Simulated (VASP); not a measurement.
Set up this calculation in VASP 6.6.1, as the native input.

- Task: relaxation of cell and atoms
- Functional: PBE
- Potentials or basis: VASP PAW PBE potentials, release 64 (Au)
- Cutoff: 600 eV
- k mesh: 8 × 8 × 8
- Occupations: gaussian, width 0.1 eV
- Spin: no spin polarisation
- Dipole correction: no
- Further INCAR settings: ALGO = Fast; EDIFF = 1e-06; IBRION = 2; EDIFFG = -0.01; NSW = 100; ISIF = 3

The structure of Au lies in POSCAR:

```
Au
1.0
    5.2790342348      0.0000000000      0.0000000000
    0.0000000000      5.2790342348      0.0000000000
    0.0000000000      0.0000000000      5.2790342348
Au
8
Direct
    0.5000000000      0.5000000000      0.5000000000
    0.0000000000      0.0000000000      0.0000000000
    0.2500000000      0.0000000000      0.5000000000
    0.5000000000      0.2500000000      0.0000000000
    0.5000000000      0.7500000000      0.0000000000
    0.7500000000      0.0000000000      0.5000000000
    0.0000000000      0.5000000000      0.7500000000
    0.0000000000      0.5000000000      0.2500000000
```

These files were run (other wordings do the same):

INCAR

```
SYSTEM = Au
PREC = Accurate
ENCUT = 600
EDIFF = 1E-6
ISMEAR = 0
SIGMA = 0.1
LREAL = .False.
LASPH = .True.
NELM = 60
ALGO = Fast
ISIF = 3
LWAVE = .False.
LCHARG = .False.
GGA = PE
IBRION = 2
NSW = 100
EDIFFG = -0.01
```

KPOINTS

```
Automatic mesh
0
Gamma
  8 8 8
  0 0 0
```

Potentials or basis: VASP PAW PBE potentials, release 64 (Au).

Launch:

```console
$ cat potpaw_PBE.64/Au/POTCAR > POTCAR
$ mpirun -np 1 vasp_std > vasp.out
```

It gave:

```
Relaxed volume                        : 18.60 Å³/atom
Relaxed cell                          : a = 5.299 Å, b = 5.299 Å, c = 5.299 Å, α = 90.00°, β = 90.00°, γ = 90.00°
Space group after relaxing (to 0.1 Å) : Pm-3n (No. 223)
Energy gained by relaxing             : 0.9 meV/atom
Ionic steps                           : 3
Pressure after relaxing               : 0.0 GPa
Band gap on the k mesh                : zero (bands 44 and 45 overlap by 2.18 eV)
```

Caveat: spin-orbit coupling is left out, which moves the levels of the heavy elements.

It took 9.3 min on 1 thread of Intel(R) Xeon(R) Platinum 8375C CPU @ 2.90GHz (Ice Lake) (shared host), peak memory 0.41 GiB.
